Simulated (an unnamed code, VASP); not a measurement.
BaZr2: VASP beside the unnamed code

Contents of INCAR:

```
PREC = Accurate ; ENCUT = 520
EDIFF = 1E-7 ; ISMEAR = 0
SIGMA = 0.1 ; LREAL = False
LASPH = True ; NELM = 60
ALGO = Normal ; ISIF = 2
LWAVE = False ; LCHARG = True
GGA = PE ; LELF = True
LVHAR = True ; NBANDS = 43
```

The input KPOINTS:

```
Automatic mesh
0
Gamma
  6 6 2
```

File POSCAR:

```
BaZr2
1.0
    3.3948509874      0.0000000000      0.0000000000
   -1.6974254937      2.9400271971      0.0000000000
    0.0000000000      0.0000000000     13.2045782162
Ba Zr
2 4
Direct
    0.3333333333      0.6666666667      0.2500000000
    0.6666666667      0.3333333333      0.7500000000
    0.3333333333      0.6666666667      0.6275000000
    0.6666666667      0.3333333333      0.1275000000
    0.3333333333      0.6666666667      0.8725000000
    0.6666666667      0.3333333333      0.3725000000
```

Input for the unnamed code:

```yaml
crystal:
  lattice:
    - [3.3948509874, 0.0, 0.0]
    - [-1.6974254937, 2.9400271971, 0.0]
    - [0.0, 0.0, 13.2045782162]
  atoms:
    - { symbol: Ba, position: [0.3333333333, 0.6666666667, 0.25] }
    - { symbol: Ba, position: [0.6666666667, 0.3333333333, 0.75] }
    - { symbol: Zr, position: [0.3333333333, 0.6666666667, 0.6275] }
    - { symbol: Zr, position: [0.6666666667, 0.3333333333, 0.1275] }
    - { symbol: Zr, position: [0.3333333333, 0.6666666667, 0.8725] }
    - { symbol: Zr, position: [0.6666666667, 0.3333333333, 0.3725] }
basis:
  ecutwfc: 420
kpoints:
  mp_grid: { grid: [6, 6, 2] }
hamiltonian:
  xc: pbe
scf:
  occupations: { method: gaussian, width: 0.1 }
  lower_state_search: "off"
output:
  forces: true
  stress: true
  eigenvalues: true
```

Alike in both runs: task single point; functional PBE; k mesh 6 × 6 × 2; occupations gaussian, width 0.1 eV; no spin polarisation.

|  | VASP | unnamed code |
| --- | --- | --- |
| version | VASP 6.6.1 | unnamed code |
| potentials or method | VASP PAW PBE potentials, release 64 (Ba_sv, Zr_sv) | scalar-relativistic, plane waves, PAW |
| plane-wave cutoff (eV) | 520 | 420 |
| valence electrons in the cell | 68 | 68 |

The unnamed code gave:

```
gap on the k mesh at the Fermi level (eV) : none
rms of the force components (eV/Å)        : 2.499
```

Q: What did VASP give for the same quantities?

A: gap on the k mesh at the Fermi level (eV): none; rms of the force components (eV/Å): 3.049.

Atom by atom the forces differ by 0.550 eV/Å (rms over components). A gap of «none» marks a metal or a gap that the smearing closes.

Neither program's run includes spin-orbit coupling.

Time and hardware:

|  | VASP | unnamed code |
| --- | --- | --- |
| wall time | not given | 6.9 s |
| run on | 1 core | 1 thread |
| processor | virtual AMD Turin | Arm Neoverse V1 |
| launch command | `mpirun -np 1 vasp_std > vasp.out` | `dft run input.yaml --threads 1 --pin off --max-ram 2560MiB --backend cpu --events-out ev --progress --plain --runs-dir out` |

Each run was timed once on a host shared with other jobs, which can slow it. A time includes anything else that the run computed. The unnamed code was a development build.
